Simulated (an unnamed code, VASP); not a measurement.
**RbBr in VASP and in the unnamed code**

```
Rb Br
1.0
     4.07009    0.00000    0.00000
     0.00000    4.07009    0.00000
     0.00000    0.00000    4.07009
Rb Br
1 1
Direct
  0.00000 0.00000 0.00000
  0.50000 0.50000 0.50000
```

Alike in both runs: functional PBEsol; k mesh 12 × 12 × 12; occupations fermi-dirac, width 0.08 eV; no spin polarisation.

The unnamed code relaxed the structure, and its values are those at the end. VASP's run is a single point on that final structure, the one shown.

```csv
,VASP,unnamed code
version,VASP 6.6.1,unnamed code
potentials or method,"VASP PAW PBE potentials, release 64 (Rb_sv, Br)","PAW with the unnamed code's default frozen-core files, scalar-relativistic"
plane-wave cutoff (eV),520,420
valence electrons in the cell,16,16
```

VASP gave:

- pressure (GPa): 0.1

**Question.** Estimate the unnamed code's values.

**Answer.** Pressure (GPa): 0.0.

VASP's potentials were made for PBE, not for PBEsol. The functional is the same, so the differences come from potentials, cutoffs and numerics.

How long it took:

|  | VASP | unnamed code |
| --- | --- | --- |
| wall time | not given | 12 s |
| run on | 1 core | 1 thread |
| processor | virtual AMD Turin | Arm Neoverse V2 |
| launch command | `mpirun -np 1 vasp_std > vasp.out` | `dft run input.yaml --threads 1 --pin off --max-ram 3072MiB --backend cpu --events-out ev --progress --plain --runs-dir out` |

Each time is that of a single run on a host shared with other jobs, which can slow it. The unnamed code's time covers its whole relaxation, of 4 steps. The unnamed code was a development build.
